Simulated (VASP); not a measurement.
A run of VASP 6.6.1 is set up as follows.

File POSCAR:

```
BP
1.0
    0.0000000000      2.1554244777      2.1554244777
    2.1554244777      0.0000000000      2.1554244777
    2.1554244777      2.1554244777      0.0000000000
B P
1 1
Direct
    0.0000000000      0.0000000000      0.0000000000
    0.5000000000      0.5000000000      0.5000000000
```

File INCAR.step1:

```
SYSTEM = BP
  PREC = Accurate
  ENCUT = 420
  EDIFF = 1E-5
  ISMEAR = -1
  SIGMA = 0.02
  LREAL = .False.
  LASPH = .True.
  NELM = 120
  ALGO = Normal
  ISIF = 2
  LWAVE = .True.
  LCHARG = .False.
  NBANDS = 11
  GGA = PE
  GGA_COMPAT = .False.
```

Contents of INCAR.step2:

```
SYSTEM = BP
  PREC = Accurate
  ENCUT = 420
  EDIFF = 1E-6
  ISMEAR = -1
  SIGMA = 0.02
  LREAL = .False.
  LASPH = .True.
  NELM = 120
  ALGO = Normal
  ISIF = 2
  LWAVE = .False.
  LCHARG = .False.
  GGA = PE
  LHFCALC = .True.
  AEXX = 0.35
  PRECFOCK = Normal
  NBANDS = 11
  ISTART = 1
  GGA_COMPAT = .False.
```

The input KPOINTS:

```
Automatic mesh
0
Gamma
  4 4 4
  0 0 0
```

Potentials or basis: VASP PAW PBE potentials, release 64 (B, P).

Run with:

```console
$ cat potpaw_PBE.64/B/POTCAR potpaw_PBE.64/P/POTCAR > POTCAR
$ cp INCAR.step1 INCAR
$ mpirun -np 1 vasp_std > vasp.out
$ cp INCAR.step2 INCAR
$ mpirun -np 1 vasp_std > vasp.out
```

Question: Predict the pressure.

Answer: -6.0 GPa.

Question: Predict the band gap on the k mesh.

Answer: Zero (bands 4 and 5 overlap by 5.09 eV).

Caveat: the k points lie up to 0.63 Å⁻¹ apart, too coarse for converged energies and pressures of a metal; the structure was generated, so it needn't be the stable form of BP; the PAW data sets were made with another functional, which shifts forces and pressure a little.

The VASP run behind this (2 atoms in its input) took 78 s on one MPI rank of Intel Xeon 8259CL. The host was shared, so the time is rough.
